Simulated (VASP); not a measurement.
A run of VASP 6.6.1 is set up as follows.

File POSCAR:

```
Pt
1.0
    2.6919747748      0.0000000000      0.0000000000
   -1.3459873874      2.3313185413      0.0000000000
    0.0000000000      0.0000000000      4.7653532631
Pt
2
Direct
    0.6666666667      0.3333333333      0.7500000000
    0.3333333333      0.6666666667      0.2500000000
```

The input INCAR.step1:

```
ALGO = Normal ; EDIFF = 1E-4
ENCUT = 520 ; GGA = PE
ISMEAR = 0 ; LASPH = T
LCHARG = F ; LREAL = F
LWAVE = T ; NBANDS = 17
NELM = 60 ; PREC = Accurate
SIGMA = 0.15
```

Contents of INCAR.step2:

```
ALGO = Normal ; EDIFF = 1E-6
ENCUT = 520 ; ISIF = 2
ISMEAR = 0 ; ISTART = 1
LASPH = T ; LCHARG = T
LELF = T ; LMIXTAU = T
LREAL = F ; LVHAR = T
LWAVE = F ; METAGGA = R2SCAN
NBANDS = 17 ; NELM = 60
PREC = Accurate ; SIGMA = 0.15
```

File KPOINTS:

```
k-points
0
Gamma
  24 24 12
```

Potentials or basis: VASP PAW PBE potentials, release 64 (Pt).

Command:

```bash
$ cat potpaw_PBE.64/Pt/POTCAR > POTCAR
$ cp INCAR.step1 INCAR
$ mpirun -np 1 vasp_std > vasp.out
$ cp INCAR.step2 INCAR
$ mpirun -np 1 vasp_std > vasp.out
```

(1) What does it give for the pressure?

(2) Estimate the band gap on the k mesh.

## Answers

(1) 10.3 GPa.

(2) zero (bands 10 and 11 overlap by 1.56 eV).

Caveat: the cell differs from its parent crystal (strain -0.015 along x and y, +0.000 along z); the stress differs along the axes, from 6 to 13 GPa; the PAW data sets were made with another functional, which shifts forces and pressure a little; spin-orbit coupling is left out, which moves the levels of the heavy elements.

Timing: the r2SCAN single point behind this (2 atoms in its input) took 15 min of wall time on one MPI rank of Intel Xeon 8259CL. The host was shared with other jobs, which can slow a run.
